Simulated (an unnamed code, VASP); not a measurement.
**Ta3AlN4 in VASP and in the unnamed code**

Contents of INCAR:

```
SYSTEM = Ta3AlN4
PREC = Accurate ; ENCUT = 600
EDIFF = 1E-6 ; ISMEAR = 0
SIGMA = 0.1 ; LREAL = .False.
LASPH = .True. ; NELM = 80
ALGO = Normal ; ISIF = 3
LWAVE = .False. ; LCHARG = .False.
GGA = PE ; IBRION = 2
NSW = 90 ; EDIFFG = -0.04
```

Contents of KPOINTS:

```
regular mesh
0
Gamma
  6 4 4
  0 0 0
```

The input POSCAR:

```
Ta3AlN4
1.0
    3.3573092400      0.0000000000      0.0000000000
    0.0000000000      4.7479522600      0.0000000000
    0.0000000000      0.0000000000      6.7146184800
Ta Al N
3 1 4
Direct
    0.0000000000      0.0000000000      0.0000000000
    0.5000000000      0.5000000000      0.2500000000
    0.5000000000      0.5000000000      0.7500000000
    0.0000000000      0.0000000000      0.5000000000
    0.0000000000      0.5000000000      0.0000000000
    0.5000000000      0.0000000000      0.2500000000
    0.0000000000      0.5000000000      0.5000000000
    0.5000000000      0.0000000000      0.7500000000
```

Input for the unnamed code:

```yaml
crystal:
  lattice:
    - [3.35730924, 0.0, 0.0]
    - [0.0, 4.74795226, 0.0]
    - [0.0, 0.0, 6.71461848]
  atoms:
    - { symbol: Ta, position: [0.0, 0.0, 0.0] }
    - { symbol: Ta, position: [0.5, 0.5, 0.25] }
    - { symbol: Ta, position: [0.5, 0.5, 0.75] }
    - { symbol: Al, position: [0.0, 0.0, 0.5] }
    - { symbol: "N", position: [0.0, 0.5, 0.0] }
    - { symbol: "N", position: [0.5, 0.0, 0.25] }
    - { symbol: "N", position: [0.0, 0.5, 0.5] }
    - { symbol: "N", position: [0.5, 0.0, 0.75] }
basis:
  ecutwfc: 420
kpoints:
  mp_grid: { grid: [6, 4, 4] }
hamiltonian:
  xc: pbe
scf:
  occupations: { method: gaussian, width: 0.1 }
  lower_state_search: "off"
output:
  forces: true
  stress: true
  eigenvalues: true
relax:
  adjacent_minimum: "off"
  f_tol: 0.04
  max_steps: 70
  cell: { stress_tol: 0.4 }
```

Alike in both runs: task relaxation of cell and atoms; functional PBE; k mesh 6 × 4 × 4; occupations gaussian, width 0.1 eV; no spin polarisation.

|  | VASP | unnamed code |
| --- | --- | --- |
| version | VASP 6.6.1 | unnamed code |
| potentials or method | VASP PAW PBE potentials, release 64 (Ta_pv, Al, N) | scalar-relativistic, plane waves, PAW |
| plane-wave cutoff (eV) | 600 | 420 |
| valence electrons in the cell | 56 | 62 |

|  | VASP | unnamed code | unnamed code less VASP |
| --- | --- | --- | --- |
| gap on the k mesh at the Fermi level, each at its own relaxed structure (eV) | none | none | - |
| relaxed volume (Å³/atom) | 10.34 | 10.32 | -0.019 |
| relaxed length of the cell vector where the two differ most in proportion (Å) | 2.953 | 2.949 | -0.0039 |

A gap of «none» marks a metal or a gap that the smearing closes. VASP's potentials hold 56 valence electrons a cell and the unnamed code's 62, so a difference there can come from the potentials and not from the codes.

Neither program's run includes spin-orbit coupling. Noted on VASP's run: the volume moved by over 15 %.

Cost of the runs:

- unnamed code: 178 s of wall time on 1 thread of an Intel Xeon at 2.5 GHz (Skylake/Cascade Lake), started by `dft run input.yaml --threads 1 --pin off --max-ram 2560MiB --backend cpu --events-out ev --progress --plain --runs-dir out`.

Each run was timed once on a shared host, so it is rough. The unnamed code's time covers its whole relaxation, of 10 steps. The unnamed code was a development build.
